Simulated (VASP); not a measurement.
# NaB4 (I4/mmm) in VASP: further runs

Runs on NaB4. Level: PBE. Tasks: relaxation of cell and atoms, single point.

Program: VASP 6.6.1. These are calculated values, not measurements. Logs are shortened: lines on timing, memory, paths and dates and some standing lists are left out, and cuts for length are marked.

## 1. The cell of the first run

It takes space group I4/mmm (No. 139, tetragonal). The conventional cell has a = 4.679 Å, b = 4.679 Å, c = 5.454 Å, α = 90.00°, β = 90.00°, γ = 90.00°. Within 3.2 Å of Na (site symmetry 4/mmm) lie 16 B at 2.43 to 3.13 Å. Within 1.7 Å of B (site symmetry 2mm) lie 2 B at 1.31 to 1.42 Å.

The cell was generated, and may not be a known phase.

## 2. Relaxation of cell and atoms, PBE

File INCAR:

```
SYSTEM = NaB4
PREC = Accurate ; ENCUT = 500
EDIFF = 1E-7 ; ISMEAR = 0
SIGMA = 0.2 ; LREAL = .False.
LASPH = .True. ; NELM = 120
ALGO = Normal ; ISIF = 3
LWAVE = .False. ; LCHARG = .False.
GGA = PE ; IBRION = 2
NSW = 36 ; EDIFFG = -0.08
GGA_COMPAT = .False. ; NELMIN = 4
```

File KPOINTS:

```
Automatic mesh
0
Gamma
  5 5 5
  0 0 0
```

File POSCAR:

```
NaB4
1.0
   -2.3393816800      2.3393816800      2.7269665000
    2.3393816800     -2.3393816800      2.7269665000
    2.3393816800      2.3393816800     -2.7269665000
Na B
1 4
Direct
    0.5000000000      0.5000000000      0.0000000000
    0.3802889600      0.8802889600      0.5000000000
    0.8802889600      0.3802889600      0.5000000000
    0.6197110400      0.1197110400      0.5000000000
    0.1197110400      0.6197110400      0.5000000000
```

Potentials or basis: VASP PAW PBE potentials, release 64 (Na_pv, B).

Run with:

```
$ cat potpaw_PBE.64/Na_pv/POTCAR potpaw_PBE.64/B/POTCAR > POTCAR
$ mpirun -np 1 vasp_std > vasp.out
```

OUTCAR:

```text
SYSTEM = NaB4
   PREC = Accurate
   ENCUT = 500
   EDIFF = 1E-7
   ISMEAR = 0
   LREAL = .False.
   LASPH = .True.
   NELM = 120
   ISIF = 3
   GGA = PE
   IBRION = 2
   NSW = 36
   EDIFFG = -0.08
   NELMIN = 4

 ion  position               nearest neighbor table
   1  0.500  0.500  0.000-   5 2.43   4 2.43   2 2.43   3 2.43   4 2.43   5 2.43   2 2.43   3 2.43

   2  0.380  0.880  0.500-   4 1.31   5 1.42   1 2.43   1 2.43
   3  0.880  0.380  0.500-   5 1.31   4 1.42   1 2.43   1 2.43
   4  0.620  0.120  0.500-   2 1.31   3 1.42   1 2.43   1 2.43
   5  0.120  0.620  0.500-   3 1.31   2 1.42   1 2.43   1 2.43

  LATTYP: Found a body centered tetragonal cell.
 ALAT       =     4.6787633600
 C/A-ratio  =     1.1656783172

  Lattice vectors:

 A1 = (  -2.3393816800,   2.3393816800,   2.7269665000)
 A2 = (   2.3393816800,  -2.3393816800,   2.7269665000)
 A3 = (   2.3393816800,   2.3393816800,  -2.7269665000)

Analysis of symmetry for initial positions (statically):
=====================================================================
 Subroutine PRICEL returns:
 Original cell was already a primitive cell.

 Routine SETGRP: Setting up the symmetry group for a
 body centered tetragonal supercell.

 Subroutine GETGRP returns: Found 16 space group operations
 (whereof 16 operations were pure point group operations)
 out of a pool of 16 trial point group operations.

The static configuration has the point symmetry D_4h.

Analysis of symmetry for dynamics (positions and initial velocities):
=====================================================================
 Subroutine PRICEL returns:
 Original cell was already a primitive cell.

 Routine SETGRP: Setting up the symmetry group for a
 body centered tetragonal supercell.

 Subroutine GETGRP returns: Found 16 space group operations
 (whereof 16 operations were pure point group operations)
 out of a pool of 16 trial point group operations.

The dynamic configuration has the point symmetry D_4h.

 Subroutine INISYM returns: Found 16 space group operations
 (whereof 16 operations are pure point group operations),
 and found     1 'primitive' translations

----------------------------------------------------------------------------------------

                                     Primitive cell

  volume of cell :      59.6956

  direct lattice vectors                    reciprocal lattice vectors
    -2.339381680  2.339381680  2.726966500     0.000000000  0.213731690  0.183353921
     2.339381680 -2.339381680  2.726966500     0.213731690  0.000000000  0.183353921
     2.339381680  2.339381680 -2.726966500     0.213731690  0.213731690  0.000000000

  length of vectors
     4.287395431  4.287395431  4.287395431     0.281602371  0.281602371  0.302262255

  position of ions in fractional coordinates (direct lattice)
[... 72 lines left out ...]
   ISPIN  =      1    spin polarized calculation?
   LNONCOLLINEAR =      F non collinear calculations
   LSORBIT =      F    spin-orbit coupling
   LASPH  =      T    aspherical Exc in radial PAW
   ENCUT  =  500.0 eV  36.75 Ry    6.06 a.u.   7.82  7.82  7.82*2*pi/ulx,y,z
   NELM   =    120;   NELMIN=  4; NELMDL= -5     # of ELM steps
   EDIFF  = 0.1E-06   stopping-criterion for ELM
   LREAL  =      F    real-space projection
   EDIFFG = -.8E-01   stopping-criterion for IOM
   NSW    =     36    number of steps for IOM
   IBRION =      2    ionic relax: 0-MD 1-quasi-New 2-CG
   NFREE  =      1    steps in history (QN), initial steepest desc. (CG)
   ISIF   =      3    stress and relaxation
   ISYM   =      2    0-nonsym 1-usesym 2-fastsym
   POTIM  = 0.5000    time-step for ionic-motion
   TEBEG  =    0.0;   TEEND  =   0.0 temperature during run
   PSTRESS=    0.0 pullay stress
   NELECT =      19.0000    total number of electrons
   NUPDOWN=      -1.0000    fix difference up-down
   EMIN   =  10.00;   EMAX   =-10.00  energy-range for DOS
   EFERMI =   0.00;   METHOD = LEGACY
   ISMEAR =     0;   SIGMA  =   0.20  broadening in eV -4-tet -1-fermi 0-gaus
   EFERMI_NEDOS =   21; number of points for ismear=-14 and -15
   IALGO  =     38    algorithm
   IMIX   =      4    mixing-type and parameters
     AMIX     =   0.40;   BMIX     =  1.00
     AMIX_MAG =   1.60;   BMIX_MAG =  1.00
  volume/ion in A,a.u.               =      11.94        80.57
  Fermi-wavevector in a.u.,A,eV,Ry     =   1.117752  2.112245 16.998698  1.249369
  Thomas-Fermi vector in A             =   2.254377
   LORBIT       =      0    0 simple, 1 ext, 2 COOP (PROOUT), +10 PAW based schemes
   GGA     = PE    functional components
   LHFCALC =     F    Hartree Fock is set to
   AEXX    =    0.0000 exact exchange contribution
   IVDW    =     0    specifies the selected vdW correction
   LEPSILON=     F    determine dielectric tensor
   LRPA    =     F    only Hartree local field effects (RPA)
 conjugate gradient relaxation of ions
 non-spin polarized calculation
 Gauss-broadening in eV      SIGMA  =   0.20
  energy-cutoff  :      500.00
  volume of cell :       59.70
 maximum number of plane-waves:      1527
   NGX = 15   NGY = 15   NGZ = 15

--------------------------------------- Ionic step        1  -------------------------------------------

 number of electron      18.9999990 magnetization

 Free energy of the ion-electron system (eV)
  ---------------------------------------------------
  ext. energy  EPLUGINS =         0.00000000
  ---------------------------------------------------
  free energy    TOTEN  =       -20.34301614 eV

  energy without entropy =      -20.33024605  energy(sigma->0) =      -20.33663109

 E-fermi :   1.1153     XC(G=0):  -9.2240

 val. band max:        0.9769657896   @ k =  -0.4000   0.4000   0.0000
 cond. band min:       1.3364536383   @ k =   0.2000   0.0000  -0.0000
 fundamental gap:      0.3594878486
 Fermi energy:         1.1152932580
[... 682 lines left out ...]
  band No.  band energies     occupation
      1     -22.7662      2.00000
      2     -22.7460      2.00000
      3     -22.7460      2.00000
      4      -7.8884      2.00000
      5      -7.4976      2.00000
      6      -5.6288      2.00000
      7      -2.7634      2.00000
      8      -2.1790      2.00000
      9      -2.1790      2.00000
     10       2.0171      0.00000
     11       2.0171      0.00000
     12       4.9402      0.00000
     13       4.9402      0.00000

[... ionic steps 4 to 25 ...]

--------------------------------------- Ionic step       26  -------------------------------------------

 number of electron      19.0000007 magnetization

------------------------ aborting loop because EDIFF is reached ----------------------------------------
[... 73 lines left out ...]
--------------------------------------- Ionic step       28  -------------------------------------------

 number of electron      19.0000010 magnetization

 Free energy of the ion-electron system (eV)
  ---------------------------------------------------
  ext. energy  EPLUGINS =         0.00000000
  ---------------------------------------------------
  free energy    TOTEN  =       -24.12345697 eV

  energy without entropy =      -24.08814502  energy(sigma->0) =      -24.10580099

 E-fermi :  -0.3796     XC(G=0):  -7.6578

 val. band max:       -0.3847119157   @ k =  -0.2000  -0.2000   0.2000
 cond. band min:      -0.2843618735   @ k =   0.2000   0.2000  -0.0000
 fundamental gap:      0.1003500422
 Fermi energy:        -0.3796345020
[... 318 lines left out ...]
  FREE ENERGIE OF THE ION-ELECTRON SYSTEM (eV)
  ---------------------------------------------------
  free  energy   TOTEN  =       -24.1234569699 eV

  energy  without entropy=      -24.0881450191  energy(sigma->0) =      -24.10580099

 reached required accuracy - stopping structural energy minimisation
```

OSZICAR:

```text
N       E                     dE             d eps       ncg     rms          rms(c)
DAV:   1     0.111798908603E+03    0.11180E+03   -0.90778E+03   468   0.137E+03
DAV:   2    -0.186589492098E+02   -0.13046E+03   -0.12520E+03   553   0.319E+02
DAV:   3    -0.266138344740E+02   -0.79549E+01   -0.77176E+01   624   0.802E+01
[... 278 lines left out ...]
DAV:   2    -0.241236635894E+02    0.62464E-03   -0.10954E-03   488   0.282E-01    0.822E-02
DAV:   3    -0.241234611625E+02    0.20243E-03   -0.84655E-04   478   0.178E-01    0.156E-02
DAV:   4    -0.241234575622E+02    0.36003E-05   -0.30471E-05   518   0.411E-02    0.747E-03
DAV:   5    -0.241234568996E+02    0.66257E-06   -0.13688E-06   543   0.935E-03    0.615E-04
DAV:   6    -0.241234569699E+02   -0.70270E-07   -0.52949E-08   319   0.224E-03
  28 F= -.24123457E+02 E0= -.24105801E+02  d E =-.106997E-02
```

It took 5.9 min on 1 thread of Intel Xeon 8259CL, shared host; peak memory 0.18 GiB.

Results:

- Free energy: -24.1235 eV
- Relaxed volume: 18.36 Å³/atom
- Relaxed cell: a = 4.939 Å, b = 4.939 Å, c = 4.939 Å, α = 113.04°, β = 113.04°, γ = 102.55°
- Space group after relaxing (to 0.1 Å): I4/mmm (No. 139)
- Pressure after relaxing: 0.2 GPa
- Largest force after relaxing: 0.069 eV/Å
- Band gap on the k mesh: zero (an odd number of electrons rules out a gap without spin polarisation)

Forces on the atoms (eV/Å):
```
Na   0.000  0.000  0.000
B    0.000  0.000 -0.069
B    0.000  0.000 -0.069
B    0.000  0.000  0.069
B    0.000  0.000  0.069
```

Final structure:
```
Na B
1.0
    -2.72497    2.72497    3.08991
     2.72497   -2.72497    3.08991
     2.72497    2.72497   -3.08991
Na B
1 4
Direct
  0.50000 0.50000 0.00000
  0.37504 0.87504 0.50000
  0.87504 0.37504 0.50000
  0.62496 0.12496 0.50000
  0.12496 0.62496 0.50000
```

Levels at points of the mesh, in eV from the Fermi level:
```tsv
k point	band 5	band 6	band 7	band 8	band 9	band 10	band 11	band 12	band 13
(0.00, 0.00, 0.00)	-5.99	-5.87	-2.72	-0.64	-0.64	1.52	1.52	1.52	1.52
```

Caveat: the volume moved by over 15 % at a fixed basis, so the end points are rough; an odd number of electrons without spin polarisation forces a metal; a magnetic or distorted state may lie lower; the relaxation stopped at a loose force limit of 0.08 eV/Å, so its end isn't a converged minimum.

## 3. Single point, PBE

This run uses another cell than the first one, of 12.42 Å³/atom.

File INCAR:

```
SYSTEM = NaB4
PREC = Accurate ; ENCUT = 500
EDIFF = 1E-6 ; ISMEAR = 0
SIGMA = 0.2 ; LREAL = .FALSE.
LASPH = .TRUE. ; NELM = 120
ALGO = Normal ; ISIF = 2
LWAVE = .FALSE. ; LCHARG = .FALSE.
GGA = PE ; NBANDS = 18
GGA_COMPAT = .FALSE.
```

File KPOINTS:

```
Automatic mesh
0
G
  6 6 6
  0 0 0
```

File POSCAR:

```
NaB4
1.0
   -2.1742095426      2.1742095426      3.2848979633
    2.1742095426     -2.1742095426      3.2848979633
    2.1742095426      2.1742095426     -3.2848979633
Na B
1 4
Direct
    0.0000000000      0.0000000000      0.0000000000
    0.5000000000      0.0000000000      0.5000000000
    0.0000000000      0.5000000000      0.5000000000
    0.3780191831      0.3780191831      0.0000000000
    0.6219808169      0.6219808169      0.0000000000
```

Potentials or basis: VASP PAW PBE potentials, release 64 (Na_pv, B).

Run with:

```
$ cat potpaw_PBE.64/Na_pv/POTCAR potpaw_PBE.64/B/POTCAR > POTCAR
$ mpirun -np 1 vasp_std > vasp.out
```

It took 24 s on 1 thread of Intel Xeon (Emerald Rapids), shared host; peak memory 0.2 GiB.

Results (log left out):

| Item | Value |
| --- | --- |
| Free energy | -15.5750 eV |
| Pressure | 0.6 GPa |
| Largest force | 0.013 eV/Å |
| Band gap on the k mesh | zero (an odd number of electrons rules out a gap without spin polarisation) |

Forces on the atoms (eV/Å):
```
Na   0.000  0.000  0.000
B    0.000  0.000  0.000
B    0.000  0.000  0.000
B    0.000  0.000 -0.013
B    0.000  0.000  0.013
```

Stress tensor (GPa, compression positive):
```
0.83 0.00 0.00
0.00 0.83 0.00
0.00 0.00 0.09
```

Levels at points of the mesh, in eV from the Fermi level:
```tsv
k point	band 6	band 7	band 8	band 9	band 10	band 11	band 12	band 13
(0.00, 0.00, 0.00)	-3.51	-3.45	-3.36	-1.70	0.35	0.41	1.66	1.66
(0.50, 0.00, 0.00)	-3.67	-3.36	-3.09	-1.42	0.24	0.56	1.33	2.48
(0.50, 0.50, 0.00)	-6.05	-2.89	-2.84	-2.43	0.94	1.72	2.60	3.04
(0.50, 0.50, 0.50)	-4.60	-4.46	-4.46	-2.70	0.65	2.21	2.21	3.51
```

Caveat: an odd number of electrons without spin polarisation forces a metal; a magnetic or distorted state may lie lower.

The gap in the log of VASP goes by the Fermi energy; the results here count the filled bands.